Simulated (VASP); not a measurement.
Set up this calculation in VASP 6.6.1, as the native input.

```
Task                   : single point
Functional             : PBE
Potentials or basis    : VASP PAW PBE potentials, release 64 (O)
Cutoff                 : 520 eV
k mesh                 : 18 × 18 × 18
Occupations            : fermi-dirac, width 0.03 eV
Spin                   : no spin polarisation
Dipole correction      : no
Further INCAR settings : ALGO = Normal; EDIFF = 1e-06; NBANDS = 9
```

The structure of O lies in POSCAR:

```
O
1.0
    1.9701479522      0.0000000000      0.0000000000
    0.0000000000      1.9701479522      0.0000000000
    0.0000000000      0.0000000000      1.9701479522
O
1
Direct
    0.0000000000      0.0000000000      0.0000000000
```

This cell differs from its parent crystal: volume scaled by 0.96.

These files were run (other wordings do the same):

INCAR

```
SYSTEM = O
PREC = Accurate
ENCUT = 520
EDIFF = 1E-6
ISMEAR = -1
SIGMA = 0.03
LREAL = .FALSE.
LASPH = .TRUE.
NELM = 100
ALGO = Normal
ISIF = 2
LWAVE = .FALSE.
LCHARG = .FALSE.
GGA = PE
NBANDS = 9
```

KPOINTS

```
regular mesh
0
G
  18 18 18
  0 0 0
```

Potentials or basis: VASP PAW PBE potentials, release 64 (O).

Launch:

```sh
$ cat potpaw_PBE.64/O/POTCAR > POTCAR
$ mpirun -np 1 vasp_std > vasp.out
```

It gave:

| Item | Value |
| --- | --- |
| Pressure | 7.3 GPa |
| Band gap on the k mesh | zero (band 3 reaches 5.27 eV, above the bottom of band 4 at -0.61 eV) |

Run time: 2.7 s on 1 thread of Intel(R) Xeon(R) 6975P-C (Granite Rapids), on a shared host, peak memory 0.12 GiB.
